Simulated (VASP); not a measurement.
# SnSe2 (P-3m1) in VASP: single point with PBEsol

Aim: the single point of SnSe2 with PBEsol.

All numbers are computed with VASP 6.6.1; they aren't measurements. Logs are shortened: lines on timing, memory, paths and dates and some standing lists are left out, and cuts for length are marked.

**1. The cell of the first run**

The structure is trigonal, space group P-3m1 (No. 164). Conventional cell: a = 3.818 Å, b = 3.818 Å, c = 6.150 Å, α = 90.00°, β = 90.00°, γ = 120.00°. Sn (site symmetry -3m) has 6 Se at 2.72 Å within 3.6 Å. Se (site symmetry 3m) has 3 Sn at 2.72 Å and 12 Se at 3.70 to 3.86 Å within 3.9 Å.

**2. Single point, PBEsol**

Contents of INCAR:

```
PREC = Accurate
ENCUT = 500
EDIFF = 1E-6
ISMEAR = 0
SIGMA = 0.02
LREAL = F
LASPH = T
NELM = 120
ALGO = Normal
ISIF = 2
LWAVE = F
LCHARG = F
GGA = PS
NBANDS = 20
GGA_COMPAT = F
```

Contents of KPOINTS:

```
Automatic mesh
0
Gamma
  6 6 2
```

Contents of POSCAR:

```
SnSe2
1.0
    3.8177983136      0.0000000000      0.0000000000
   -1.9088991568      3.3063103261      0.0000000000
    0.0000000000      0.0000000000      6.1503273408
Sn Se
1 2
Direct
    0.0000000000      0.0000000000      0.0000000000
    0.6666666667      0.3333333333      0.7420245235
    0.3333333333      0.6666666667      0.2579754765
```

Potentials or basis: VASP PAW PBE potentials, release 64 (Sn_d, Se).

Started as:

```
$ cat potpaw_PBE.64/Sn_d/POTCAR potpaw_PBE.64/Se/POTCAR > POTCAR
$ mpirun -np 1 vasp_std > vasp.out
```

OUTCAR:

```text
PREC = Accurate
   ENCUT = 500
   EDIFF = 1E-6
   ISMEAR = 0
   LREAL = F
   LASPH = T
   NELM = 120
   ISIF = 2
   GGA = PS

 ion  position               nearest neighbor table
   1  0.000  0.000  0.000-   2 2.72   3 2.72   3 2.72   2 2.72   2 2.72   3 2.72
   2  0.667  0.333  0.742-   1 2.72   1 2.72   1 2.72
   3  0.333  0.667  0.258-   1 2.72   1 2.72   1 2.72

  LATTYP: Found a hexagonal cell.
 ALAT       =     3.8177983136
 C/A-ratio  =     1.6109618255

  Lattice vectors:

 A1 = (   3.8177983136,   0.0000000000,   0.0000000000)
 A2 = (  -1.9088991568,   3.3063103261,   0.0000000000)
 A3 = (   0.0000000000,   0.0000000000,   6.1503273408)

Analysis of symmetry for initial positions (statically):
=====================================================================
 Subroutine PRICEL returns:
 Original cell was already a primitive cell.

 Routine SETGRP: Setting up the symmetry group for a
 hexagonal supercell.

 Subroutine GETGRP returns: Found 12 space group operations
 (whereof 12 operations were pure point group operations)
 out of a pool of 24 trial point group operations.

The static configuration has the point symmetry D_3d.

Analysis of symmetry for dynamics (positions and initial velocities):
=====================================================================
 Subroutine PRICEL returns:
 Original cell was already a primitive cell.

 Routine SETGRP: Setting up the symmetry group for a
 hexagonal supercell.

 Subroutine GETGRP returns: Found 12 space group operations
 (whereof 12 operations were pure point group operations)
 out of a pool of 24 trial point group operations.

The dynamic configuration has the point symmetry D_3d.

 Subroutine INISYM returns: Found 12 space group operations
 (whereof 12 operations are pure point group operations),
 and found     1 'primitive' translations

----------------------------------------------------------------------------------------

                                     Primitive cell

  volume of cell :      77.6345

  direct lattice vectors                    reciprocal lattice vectors
     3.817798314  0.000000000  0.000000000     0.261931071  0.151225974  0.000000000
    -1.908899157  3.306310326  0.000000000     0.000000000  0.302451948  0.000000000
     0.000000000  0.000000000  6.150327341     0.000000000  0.000000000  0.162592972

  length of vectors
     3.817798314  3.817798314  6.150327341     0.302451948  0.302451948  0.162592972

  position of ions in fractional coordinates (direct lattice)
     0.000000000  0.000000000  0.000000000
     0.666666667  0.333333333  0.742024523
     0.333333333  0.666666667  0.257975477

  ion indices of the primitive-cell ions
   primitive index   ion index
                 1           1
                 2           2
                 3           3

----------------------------------------------------------------------------------------

 KPOINTS: Automatic mesh

Automatic generation of k-mesh.
 Grid dimensions read from file:
 generate k-points for:    6    6    2

 Generating k-lattice:

  Cartesian coordinates                     Fractional coordinates (reciprocal lattice)
     0.043655178  0.025204329  0.000000000     0.166666667  0.000000000  0.000000000
     0.000000000  0.050408658  0.000000000     0.000000000  0.166666667  0.000000000
     0.000000000  0.000000000  0.081296486     0.000000000  0.000000000  0.500000000

  Length of vectors
     0.050408658  0.050408658  0.081296486

  Shift w.r.t. Gamma in fractional coordinates (k-lattice)
     0.000000000  0.000000000  0.000000000

 Subroutine IBZKPT returns following result:
 ===========================================

 Found     14 irreducible k-points:

 Following reciprocal coordinates:
            Coordinates               Weight
  0.000000  0.000000  0.000000      1.000000
  0.166667  0.000000  0.000000      6.000000
  0.333333  0.000000  0.000000      6.000000
  0.500000  0.000000  0.000000      3.000000
  0.166667  0.166667  0.000000      6.000000
  0.333333  0.166667  0.000000     12.000000
  0.333333  0.333333  0.000000      2.000000
  0.000000  0.000000  0.500000      1.000000
  0.166667  0.000000  0.500000      6.000000
  0.333333  0.000000  0.500000      6.000000
  0.500000  0.000000  0.500000      3.000000
  0.166667  0.166667  0.500000      6.000000
  0.333333  0.166667  0.500000     12.000000
  0.333333  0.333333  0.500000      2.000000
   k-points           NKPTS =     14   k-points in BZ     NKDIM =     14   number of bands    NBANDS=     20
   number of dos      NEDOS =    301   number of ions     NIONS =      3
   total plane-waves  NPLWV =  37632
   dimension x,y,z NGX =    28 NGY =   28 NGZ =   48
   dimension x,y,z NGXF=    56 NGYF=   56 NGZF=   96
   ions per type =               1   2
   NGX,Y,Z   is equivalent  to a cutoff of  12.19, 12.19, 12.97 a.u.
   NGXF,Y,Z  is equivalent  to a cutoff of  24.39, 24.39, 25.95 a.u.
 SYSTEM =  unknown system
   PREC   = accura    normal or accurate (medium, high low for compatibility)
   ISTART =      0    job   : 0-new  1-cont  2-samecut
   ICHARG =      2    charge: 1-file 2-atom 10-const
   ISPIN  =      1    spin polarized calculation?
   LNONCOLLINEAR =      F non collinear calculations
   LSORBIT =      F    spin-orbit coupling
   LASPH  =      T    aspherical Exc in radial PAW
   ENCUT  =  500.0 eV  36.75 Ry    6.06 a.u.   6.96  6.96 11.21*2*pi/ulx,y,z
   NELM   =    120;   NELMIN=  2; NELMDL= -5     # of ELM steps
   EDIFF  = 0.1E-05   stopping-criterion for ELM
   LREAL  =      F    real-space projection
   EDIFFG = 0.1E-04   stopping-criterion for IOM
   NSW    =      0    number of steps for IOM
   IBRION =     -1    ionic relax: 0-MD 1-quasi-New 2-CG
   NFREE  =      0    steps in history (QN), initial steepest desc. (CG)
   ISIF   =      2    stress and relaxation
   ISYM   =      2    0-nonsym 1-usesym 2-fastsym
   POTIM  = 0.5000    time-step for ionic-motion
   TEBEG  =    0.0;   TEEND  =   0.0 temperature during run
   PSTRESS=    0.0 pullay stress
   NELECT =      26.0000    total number of electrons
   NUPDOWN=      -1.0000    fix difference up-down
   EMIN   =  10.00;   EMAX   =-10.00  energy-range for DOS
   EFERMI =   0.00;   METHOD = LEGACY
   ISMEAR =     0;   SIGMA  =   0.02  broadening in eV -4-tet -1-fermi 0-gaus
   EFERMI_NEDOS =   21; number of points for ismear=-14 and -15
   IALGO  =     38    algorithm
   IMIX   =      4    mixing-type and parameters
     AMIX     =   0.40;   BMIX     =  1.00
     AMIX_MAG =   1.60;   BMIX_MAG =  1.00
  volume/ion in A,a.u.               =      25.88       174.63
  Fermi-wavevector in a.u.,A,eV,Ry     =   1.136879  2.148390 17.585454  1.292494
  Thomas-Fermi vector in A             =   2.273584
   LORBIT       =      0    0 simple, 1 ext, 2 COOP (PROOUT), +10 PAW based schemes
   GGA     = PS    functional components
   LHFCALC =     F    Hartree Fock is set to
   AEXX    =    0.0000 exact exchange contribution
   IVDW    =     0    specifies the selected vdW correction
   LEPSILON=     F    determine dielectric tensor
   LRPA    =     F    only Hartree local field effects (RPA)
 non-spin polarized calculation
 Gauss-broadening in eV      SIGMA  =   0.02
  energy-cutoff  :      500.00
  volume of cell :       77.63
 maximum number of plane-waves:      1988
 NGX is ok and might be reduce to    28

 number of electron      26.0000006 magnetization

 Free energy of the ion-electron system (eV)
  ---------------------------------------------------
  ext. energy  EPLUGINS =         0.00000000
  ---------------------------------------------------
  free energy    TOTEN  =       -12.97907736 eV

  energy without entropy =      -12.97907736  energy(sigma->0) =      -12.97907736

 E-fermi :   4.1610     XC(G=0):  -9.6565

 val. band max:        3.9747737731   @ k =   0.1667   0.0000   0.0000
 cond. band min:       4.6798093847   @ k =   0.5000   0.0000   0.5000
 fundamental gap:      0.7050356116
 Fermi energy:         4.1609862445

 k-point     1 :       0.0000    0.0000    0.0000
  band No.  band energies     occupation
      1     -17.1245      2.00000
      2     -17.1245      2.00000
      3     -17.0885      2.00000
      4     -17.0753      2.00000
      5     -17.0753      2.00000
      6      -9.8272      2.00000
[... 12 lines left out ...]
     19      12.9854      0.00000
     20      12.9855      0.00000

 k-point     2 :       0.1667    0.0000    0.0000
  band No.  band energies     occupation
      1     -17.1361      2.00000
      2     -17.1153      2.00000
      3     -17.0839      2.00000
      4     -17.0787      2.00000
      5     -17.0738      2.00000
      6      -9.5588      2.00000
[... 12 lines left out ...]
     19      12.0937      0.00000
     20      13.2180      0.00000

 k-point     3 :       0.3333    0.0000    0.0000
  band No.  band energies     occupation
      1     -17.1632      2.00000
      2     -17.1044      2.00000
      3     -17.0942      2.00000
      4     -17.0630      2.00000
      5     -17.0621      2.00000
      6      -8.8453      2.00000
[... 12 lines left out ...]
     19      12.9211      0.00000
     20      13.8129      0.00000

 k-point     4 :       0.5000    0.0000    0.0000
  band No.  band energies     occupation
      1     -17.1775      2.00000
      2     -17.1028      2.00000
      3     -17.0991      2.00000
      4     -17.0536      2.00000
      5     -17.0532      2.00000
      6      -8.2314      2.00000
[... 199 lines left out ...]
 k-point    13 :       0.3333    0.1667    0.5000
  band No.  band energies     occupation
      1     -17.1634      2.00000
      2     -17.1146      2.00000
      3     -17.0906      2.00000
      4     -17.0652      2.00000
      5     -17.0532      2.00000
      6      -8.1706      2.00000
[... 12 lines left out ...]
     19      12.2079      0.00000
     20      13.7237      0.00000

 k-point    14 :       0.3333    0.3333    0.5000
  band No.  band energies     occupation
      1     -17.1408      2.00000
      2     -17.1408      2.00000
      3     -17.0745      2.00000
      4     -17.0745      2.00000
      5     -17.0566      2.00000
      6      -7.7800      2.00000
[... 12 lines left out ...]
     19      13.1041      0.00000
     20      13.1120      0.00000

------------------------ aborting loop because EDIFF is reached ----------------------------------------

  FORCE on cell =-STRESS in cart. coord.  units (eV):
  Direction    XX          YY          ZZ          XY          YZ          ZX
  --------------------------------------------------------------------------------------
  -------------------------------------------------------------------------------------
  Total        0.1202019      0.1202019     -0.0540323      0.0000000      0.0000000      0.0000000
  in kB        2.4806597      2.4806597     -1.1150890      0.0000000      0.0000000      0.0000000
  external PRESSURE =       1.2820768 kB  Pullay stress =       0.0000000 kB

 VOLUME and BASIS-vectors are now :
 -----------------------------------------------------------------------------
  energy-cutoff  :      500.00
  volume of cell :       77.63
      direct lattice vectors                 reciprocal lattice vectors
     3.817798314  0.000000000  0.000000000     0.261931071  0.151225974  0.000000000
    -1.908899157  3.306310326  0.000000000     0.000000000  0.302451948  0.000000000
     0.000000000  0.000000000  6.150327341     0.000000000  0.000000000  0.162592972

 POSITION                                       TOTAL-FORCE (eV/Angst)
 -----------------------------------------------------------------------------------
      0.00000      0.00000      0.00000        -0.000000      0.000000      0.000000
      1.90890      1.10210      4.56369         0.000000     -0.000000     -0.000731
     -0.00000      2.20421      1.58663        -0.000000      0.000000      0.000731
 -----------------------------------------------------------------------------------
    total drift:                               -0.000000      0.000000      0.000000

  FREE ENERGIE OF THE ION-ELECTRON SYSTEM (eV)
  ---------------------------------------------------
  free  energy   TOTEN  =       -12.9790773620 eV

  energy  without entropy=      -12.9790773620  energy(sigma->0) =      -12.97907736
```

Wall time 17 s (1 thread of Intel Xeon Platinum 8259CL at 2.50GHz (Skylake/Cascade Lake), shared host); peak memory 0.19 GiB.

Results:

* Free energy: -12.9791 eV
* Pressure: 0.1 GPa
* Band gap on the k mesh: 0.70 eV (least direct gap 0.98 eV)

Stress tensor (GPa, compression positive):
```
 0.25  0.00  0.00
 0.00  0.25  0.00
 0.00  0.00 -0.11
```

Levels at points of the mesh, in eV from the valence-band top:
```csv
k point,band 10,band 11,band 12,band 13,band 14,band 15,band 16,band 17
"(0.00, 0.00, 0.00)",-0.51,-0.27,-0.27,-0.05,0.93,3.03,4.65,4.65
"(0.50, 0.00, 0.00)",-2.99,-2.46,-1.38,-0.21,1.19,3.65,5.20,5.20
"(0.00, 0.00, 0.50)",-0.64,-0.64,-0.08,-0.08,2.51,2.92,4.35,4.35
"(0.50, 0.00, 0.50)",-2.25,-1.97,-0.87,-0.69,0.71,4.03,4.64,5.73
```

Caveat: the k points lie up to 0.51 Å⁻¹ apart; semilocal functionals underestimate gaps, and a narrow one can read as zero; the PAW data sets were made with another functional, which shifts forces and pressure a little; spin-orbit coupling is left out, which moves the levels of the heavy elements; this functional lacks dispersion, which binds layers or chains, so the pressure and a relaxed spacing across them are unreliable. A k mesh can miss the band edges.
